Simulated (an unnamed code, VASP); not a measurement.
## One calculation of ZnAs2I2, two programs

```xyz
5
Lattice="4.9578 0.0000 0.0000 -2.4789 4.2936 0.0000 0.0000 0.0000 7.9490" Properties=species:S:1:pos:R:3 pbc="T T T"
I    -0.0002    2.8626    2.9367
I     2.4792    1.4311    5.0123
As   -0.0002    2.8626    6.1043
As    2.4792    1.4311    1.8447
Zn    0.0000    0.0000    0.0000
```

Alike in both runs: task single point; functional PBE; k mesh 4 × 4 × 3; no spin polarisation.

|  | VASP | unnamed code |
| --- | --- | --- |
| version | VASP 6.6.1 | unnamed code |
| potentials or method | VASP PAW PBE potentials, release 64 (I, As, Zn) | PAW plane waves |
| plane-wave cutoff (eV) | 520 | 420 |
| occupations | fermi-dirac, width 0.1 eV | fermi-dirac |
| valence electrons in the cell | 36 | 76 |

|  | VASP | unnamed code | unnamed code less VASP |
| --- | --- | --- | --- |
| gap on the k mesh at the Fermi level (eV) | none | none | - |
| pressure (GPa) | -1.7 | -1.7 | +0.01 |
| traceless stress, the component that is largest in VASP (GPa) | 0.21 | 0.21 | -0.004 |
| rms of the force components (eV/Å) | 0.409 | 0.410 | +0.0011 |

Atom by atom the forces differ by 0.002 eV/Å (rms over components). A gap of «none» marks a metal or a gap that the smearing closes. VASP's potentials hold 36 valence electrons a cell and the unnamed code's 76, so a difference there can come from the potentials and not from the codes. The unnamed code's warnings: structure snapped to symmetry.

The k mesh is coarse, so the values compare programs but aren't converged. Neither program's run includes spin-orbit coupling.
